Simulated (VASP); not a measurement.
# MnS (Fm-3m) in VASP: notebook

Runs on MnS. Level: PBE. Tasks: single point, relaxation of cell and atoms.

All numbers are computed with VASP 6.6.1; they aren't measurements. Logs are shortened: lines on timing, memory, paths and dates and some standing lists are left out, and cuts for length are marked.

## (1) The cell of the first run

Symmetry: Fm-3m, No. 225, cubic system. Conventional cell: a = 5.209 Å, b = 5.209 Å, c = 5.209 Å, α = 90.00°, β = 90.00°, γ = 90.00°. Mn (site symmetry m-3m) has 6 S at 2.60 Å within 3.4 Å. S (site symmetry m-3m) has 6 Mn at 2.60 Å within 3.4 Å.

## (2) Single point, PBE

Input file INCAR:

```
  ALGO = Normal
  EDIFF = 1E-6
  ENCUT = 500
  GGA = PE
  GGA_COMPAT = False
  ISIF = 2
  ISMEAR = 0
  LASPH = True
  LCHARG = False
  LREAL = False
  LWAVE = False
  NBANDS = 16
  NELM = 120
  PREC = Accurate
  SIGMA = 0.1
```

Input file KPOINTS:

```
k-points
0
Gamma
  6 6 6
```

Input file POSCAR:

```
MnS
1.0
    0.0000000000      2.6045000000      2.6045000000
    2.6045000000      0.0000000000      2.6045000000
    2.6045000000      2.6045000000      0.0000000000
Mn S
1 1
Direct
    0.0000000000      0.0000000000      0.0000000000
    0.5000000000      0.5000000000      0.5000000000
```

Potentials or basis: VASP PAW PBE potentials, release 64 (Mn_pv, S).

Launch:

```console
> cat potpaw_PBE.64/Mn_pv/POTCAR potpaw_PBE.64/S/POTCAR > POTCAR
> mpirun -np 1 vasp_std > vasp.out
```

OUTCAR:

```text
EDIFF = 1E-6
   ENCUT = 500
   GGA = PE
   ISIF = 2
   ISMEAR = 0
   LASPH = True
   LREAL = False
   NELM = 120
   PREC = Accurate

 ion  position               nearest neighbor table
   1  0.000  0.000  0.000-   2 2.60   2 2.60   2 2.60   2 2.60   2 2.60   2 2.60
   2  0.500  0.500  0.500-   1 2.60   1 2.60   1 2.60   1 2.60   1 2.60   1 2.60

  LATTYP: Found a face centered cubic cell.
 ALAT       =     5.2090000000

  Lattice vectors:

 A1 = (   0.0000000000,   2.6045000000,   2.6045000000)
 A2 = (   2.6045000000,   0.0000000000,   2.6045000000)
 A3 = (   2.6045000000,   2.6045000000,   0.0000000000)

Analysis of symmetry for initial positions (statically):
=====================================================================
 Subroutine PRICEL returns:
 Original cell was already a primitive cell.

 Routine SETGRP: Setting up the symmetry group for a
 face centered cubic supercell.

 Subroutine GETGRP returns: Found 48 space group operations
 (whereof 48 operations were pure point group operations)
 out of a pool of 48 trial point group operations.

The static configuration has the point symmetry O_h .

Analysis of symmetry for dynamics (positions and initial velocities):
=====================================================================
 Subroutine PRICEL returns:
 Original cell was already a primitive cell.

 Routine SETGRP: Setting up the symmetry group for a
 face centered cubic supercell.

 Subroutine GETGRP returns: Found 48 space group operations
 (whereof 48 operations were pure point group operations)
 out of a pool of 48 trial point group operations.

The dynamic configuration has the point symmetry O_h .

 Subroutine INISYM returns: Found 48 space group operations
 (whereof 48 operations are pure point group operations),
 and found     1 'primitive' translations

----------------------------------------------------------------------------------------

                                     Primitive cell

  volume of cell :      35.3348

  direct lattice vectors                    reciprocal lattice vectors
     0.000000000  2.604500000  2.604500000    -0.191975427  0.191975427  0.191975427
     2.604500000  0.000000000  2.604500000     0.191975427 -0.191975427  0.191975427
     2.604500000  2.604500000  0.000000000     0.191975427  0.191975427 -0.191975427

  length of vectors
     3.683319223  3.683319223  3.683319223     0.332511194  0.332511194  0.332511194

  position of ions in fractional coordinates (direct lattice)
     0.000000000  0.000000000  0.000000000
     0.500000000  0.500000000  0.500000000

  ion indices of the primitive-cell ions
   primitive index   ion index
                 1           1
                 2           2

----------------------------------------------------------------------------------------

 KPOINTS: k-points

Automatic generation of k-mesh.
 Grid dimensions read from file:
 generate k-points for:    6    6    6

 Generating k-lattice:

  Cartesian coordinates                     Fractional coordinates (reciprocal lattice)
    -0.031995905  0.031995905  0.031995905     0.166666667  0.000000000  0.000000000
     0.031995905 -0.031995905  0.031995905     0.000000000  0.166666667  0.000000000
     0.031995905  0.031995905 -0.031995905     0.000000000  0.000000000  0.166666667

  Length of vectors
     0.055418532  0.055418532  0.055418532

  Shift w.r.t. Gamma in fractional coordinates (k-lattice)
     0.000000000  0.000000000  0.000000000

 Subroutine IBZKPT returns following result:
 ===========================================

 Found     16 irreducible k-points:

 Following reciprocal coordinates:
            Coordinates               Weight
  0.000000  0.000000  0.000000      1.000000
  0.166667  0.000000  0.000000      8.000000
  0.333333  0.000000  0.000000      8.000000
  0.500000  0.000000  0.000000      4.000000
  0.166667  0.166667  0.000000      6.000000
  0.333333  0.166667  0.000000     24.000000
[... 8 lines left out ...]
 -0.333333  0.333333  0.166667     24.000000
 -0.333333  0.500000  0.166667     12.000000
   k-points           NKPTS =     16   k-points in BZ     NKDIM =     16   number of bands    NBANDS=     16
   number of dos      NEDOS =    301   number of ions     NIONS =      2
   total plane-waves  NPLWV =  21952
   dimension x,y,z NGX =    28 NGY =   28 NGZ =   28
   dimension x,y,z NGXF=    56 NGYF=   56 NGZF=   56
   ions per type =               1   1
   NGX,Y,Z   is equivalent  to a cutoff of  12.64, 12.64, 12.64 a.u.
   NGXF,Y,Z  is equivalent  to a cutoff of  25.28, 25.28, 25.28 a.u.
 SYSTEM =  unknown system
   PREC   = accura    normal or accurate (medium, high low for compatibility)
   ISTART =      0    job   : 0-new  1-cont  2-samecut
   ICHARG =      2    charge: 1-file 2-atom 10-const
   ISPIN  =      1    spin polarized calculation?
   LNONCOLLINEAR =      F non collinear calculations
   LSORBIT =      F    spin-orbit coupling
   LASPH  =      T    aspherical Exc in radial PAW
   ENCUT  =  500.0 eV  36.75 Ry    6.06 a.u.   6.72  6.72  6.72*2*pi/ulx,y,z
   NELM   =    120;   NELMIN=  2; NELMDL= -5     # of ELM steps
   EDIFF  = 0.1E-05   stopping-criterion for ELM
   LREAL  =      F    real-space projection
   EDIFFG = 0.1E-04   stopping-criterion for IOM
   NSW    =      0    number of steps for IOM
   IBRION =     -1    ionic relax: 0-MD 1-quasi-New 2-CG
   NFREE  =      0    steps in history (QN), initial steepest desc. (CG)
   ISIF   =      2    stress and relaxation
   ISYM   =      2    0-nonsym 1-usesym 2-fastsym
   POTIM  = 0.5000    time-step for ionic-motion
   TEBEG  =    0.0;   TEEND  =   0.0 temperature during run
   PSTRESS=    0.0 pullay stress
   NELECT =      19.0000    total number of electrons
   NUPDOWN=      -1.0000    fix difference up-down
   EMIN   =  10.00;   EMAX   =-10.00  energy-range for DOS
   EFERMI =   0.00;   METHOD = LEGACY
   ISMEAR =     0;   SIGMA  =   0.10  broadening in eV -4-tet -1-fermi 0-gaus
   EFERMI_NEDOS =   21; number of points for ismear=-14 and -15
   IALGO  =     38    algorithm
   IMIX   =      4    mixing-type and parameters
     AMIX     =   0.40;   BMIX     =  1.00
     AMIX_MAG =   1.60;   BMIX_MAG =  1.00
  volume/ion in A,a.u.               =      17.67       119.23
  Fermi-wavevector in a.u.,A,eV,Ry     =   1.331246  2.515690 24.112464  1.772216
  Thomas-Fermi vector in A             =   2.460272
   LORBIT       =      0    0 simple, 1 ext, 2 COOP (PROOUT), +10 PAW based schemes
   GGA     = PE    functional components
   LHFCALC =     F    Hartree Fock is set to
   AEXX    =    0.0000 exact exchange contribution
   IVDW    =     0    specifies the selected vdW correction
   LEPSILON=     F    determine dielectric tensor
   LRPA    =     F    only Hartree local field effects (RPA)
 non-spin polarized calculation
 Gauss-broadening in eV      SIGMA  =   0.10
  energy-cutoff  :      500.00
  volume of cell :       35.33
 maximum number of plane-waves:       934
   NGX = 13   NGY = 13   NGZ = 13

 number of electron      18.9999987 magnetization

 Free energy of the ion-electron system (eV)
  ---------------------------------------------------
  ext. energy  EPLUGINS =         0.00000000
  ---------------------------------------------------
  free energy    TOTEN  =       -11.90490912 eV

  energy without entropy =      -11.85014781  energy(sigma->0) =      -11.87752847

 E-fermi :   6.0409     XC(G=0): -10.7287

 val. band max:        6.0347698214   @ k =  -0.3333   0.5000   0.1667
 cond. band min:       6.0464231311   @ k =  -0.3333   0.1667   0.0000
 fundamental gap:      0.0116533097
 Fermi energy:         6.0409046902

 k-point     1 :       0.0000    0.0000    0.0000
  band No.  band energies     occupation
      1     -41.7482      2.00000
      2     -41.7482      2.00000
      3     -41.7482      2.00000
      4      -8.2368      2.00000
      5       4.3941      2.00000
      6       4.3941      2.00000
[... 8 lines left out ...]
     15      15.5545      0.00000
     16      15.5545      0.00000

 k-point     2 :       0.1667    0.0000    0.0000
  band No.  band energies     occupation
      1     -41.7506      2.00000
      2     -41.7486      2.00000
      3     -41.7486      2.00000
      4      -7.9831      2.00000
      5       2.7187      2.00000
      6       3.5125      2.00000
[... 8 lines left out ...]
     15      15.1285      0.00000
     16      15.1285      0.00000

 k-point     3 :       0.3333    0.0000    0.0000
  band No.  band energies     occupation
      1     -41.7552      2.00000
      2     -41.7492      2.00000
      3     -41.7492      2.00000
      4      -7.3819      2.00000
      5       0.6380      2.00000
      6       2.7135      2.00000
[... 8 lines left out ...]
     15      13.2680      0.00000
     16      14.4045      0.00000

 k-point     4 :       0.5000    0.0000    0.0000
  band No.  band energies     occupation
      1     -41.7575      2.00000
      2     -41.7495      2.00000
      3     -41.7495      2.00000
      4      -7.0086      2.00000
      5      -0.2739      2.00000
      6       2.4304      2.00000
[... 8 lines left out ...]
     15      12.3404      0.00000
     16      15.5130      0.00000

 k-point     5 :       0.1667    0.1667    0.0000
  band No.  band energies     occupation
      1     -41.7504      2.00000
      2     -41.7491      2.00000
      3     -41.7491      2.00000
      4      -7.9083      2.00000
      5       2.3610      2.00000
      6       3.6765      2.00000
[... 8 lines left out ...]
     15      14.0850      0.00000
     16      15.3981      0.00000

 k-point     6 :       0.3333    0.1667    0.0000
  band No.  band energies     occupation
      1     -41.7538      2.00000
      2     -41.7498      2.00000
      3     -41.7498      2.00000
      4      -7.4437      2.00000
      5       1.1412      2.00000
      6       2.7199      2.00000
[... 8 lines left out ...]
     15      13.7649      0.00000
     16      14.8887      0.00000

 k-point     7 :       0.5000    0.1667    0.0000
  band No.  band energies     occupation
      1     -41.7566      2.00000
      2     -41.7508      2.00000
      3     -41.7501      2.00000
      4      -6.9820      2.00000
      5       0.1467      2.00000
      6       2.1061      2.00000
[... 8 lines left out ...]
     15      13.6865      0.00000
     16      14.9424      0.00000

 k-point     8 :      -0.3333    0.1667    0.0000
  band No.  band energies     occupation
      1     -41.7559      2.00000
      2     -41.7512      2.00000
      3     -41.7495      2.00000
      4      -7.0901      2.00000
      5       0.3620      2.00000
      6       2.1991      2.00000
[... 8 lines left out ...]
     15      13.1517      0.00000
     16      14.4200      0.00000

 k-point     9 :      -0.1667    0.1667    0.0000
  band No.  band energies     occupation
      1     -41.7527      2.00000
      2     -41.7501      2.00000
      3     -41.7488      2.00000
      4      -7.6190      2.00000
      5       1.5553      2.00000
      6       2.8946      2.00000
[... 8 lines left out ...]
     15      13.5960      0.00000
     16      14.0899      0.00000

 k-point    10 :       0.3333    0.3333    0.0000
  band No.  band energies     occupation
      1     -41.7546      2.00000
      2     -41.7509      2.00000
      3     -41.7509      2.00000
      4      -7.2220      2.00000
      5       0.9059      2.00000
      6       3.0944      2.00000
[... 8 lines left out ...]
     15      14.9218      0.00000
     16      16.6283      0.00000

 k-point    11 :       0.5000    0.3333    0.0000
  band No.  band energies     occupation
      1     -41.7559      2.00000
      2     -41.7523      2.00000
      3     -41.7512      2.00000
      4      -6.9149      2.00000
      5       0.7319      2.00000
      6       2.0905      2.00000
[... 8 lines left out ...]
     15      15.1654      0.00000
     16      16.4553      0.00000

 k-point    12 :      -0.3333    0.3333    0.0000
  band No.  band energies     occupation
      1     -41.7546      2.00000
      2     -41.7543      2.00000
      3     -41.7505      2.00000
      4      -6.8444      2.00000
      5       0.8237      2.00000
      6       1.2881      2.00000
[... 8 lines left out ...]
     15      14.3372      0.00000
     16      14.8297      0.00000

 k-point    13 :       0.5000    0.5000    0.0000
  band No.  band energies     occupation
      1     -41.7568      2.00000
      2     -41.7518      2.00000
      3     -41.7518      2.00000
      4      -6.8743      2.00000
      5       0.6340      2.00000
      6       2.9254      2.00000
[... 8 lines left out ...]
     15      16.7283      0.00000
     16      18.9507      0.00000

 k-point    14 :       0.5000    0.3333    0.1667
  band No.  band energies     occupation
      1     -41.7551      2.00000
      2     -41.7520      2.00000
      3     -41.7504      2.00000
      4      -7.0586      2.00000
      5       0.7285      2.00000
      6       2.1945      2.00000
[... 8 lines left out ...]
     15      13.2328      0.00000
     16      15.6653      0.00000

 k-point    15 :      -0.3333    0.3333    0.1667
  band No.  band energies     occupation
      1     -41.7554      2.00000
      2     -41.7530      2.00000
      3     -41.7509      2.00000
      4      -6.8443      2.00000
      5       0.6670      2.00000
      6       1.6381      2.00000
[... 8 lines left out ...]
     15      14.3082      0.00000
     16      14.6073      0.00000

 k-point    16 :      -0.3333    0.5000    0.1667
  band No.  band energies     occupation
      1     -41.7555      2.00000
      2     -41.7530      2.00000
      3     -41.7519      2.00000
      4      -6.8084      2.00000
      5       0.9710      2.00000
      6       1.9378      2.00000
[... 8 lines left out ...]
     15      14.9901      0.00000
     16      15.1622      0.00000

------------------------ aborting loop because EDIFF is reached ----------------------------------------

  FORCE on cell =-STRESS in cart. coord.  units (eV):
  Direction    XX          YY          ZZ          XY          YZ          ZX
  --------------------------------------------------------------------------------------
  -------------------------------------------------------------------------------------
  Total       -5.1182203     -5.1182203     -5.1182203     -0.0000000      0.0000000     -0.0000000
  in kB     -232.0739919   -232.0739919   -232.0739919     -0.0000000      0.0000000     -0.0000000
  external PRESSURE =    -232.0739919 kB  Pullay stress =       0.0000000 kB

 VOLUME and BASIS-vectors are now :
 -----------------------------------------------------------------------------
  energy-cutoff  :      500.00
  volume of cell :       35.33
      direct lattice vectors                 reciprocal lattice vectors
     0.000000000  2.604500000  2.604500000    -0.191975427  0.191975427  0.191975427
     2.604500000  0.000000000  2.604500000     0.191975427 -0.191975427  0.191975427
     2.604500000  2.604500000  0.000000000     0.191975427  0.191975427 -0.191975427

 POSITION                                       TOTAL-FORCE (eV/Angst)
 -----------------------------------------------------------------------------------
      0.00000      0.00000      0.00000         0.000000      0.000000      0.000000
      2.60450      2.60450      2.60450        -0.000000      0.000000     -0.000000
 -----------------------------------------------------------------------------------
    total drift:                               -0.000000      0.000000      0.000000

  FREE ENERGIE OF THE ION-ELECTRON SYSTEM (eV)
  ---------------------------------------------------
  free  energy   TOTEN  =       -11.9049091188 eV

  energy  without entropy=      -11.8501478150  energy(sigma->0) =      -11.87752847
```

Run time: 15 s. Hardware: 1 thread of Intel Xeon 8481C, shared host; peak memory 0.15 GiB.

What came out:

| Property | Result |
| --- | --- |
| Free energy | -11.9049 eV |
| Pressure | -23.2 GPa |
| Band gap on the k mesh | zero (an odd number of electrons rules out a gap without spin polarisation) |

Caveat: the cell stands under tension; an odd number of electrons without spin polarisation forces a metal; a magnetic or distorted state may lie lower; the run has no spin polarisation; semilocal functionals often make such compounds metallic where correlation or magnetic order opens a gap, which also shifts bond lengths. With open d or f shells a metallic result of PBE can be an artefact of self-interaction; +U or a hybrid may open a gap.

[end of part 1 of 2]
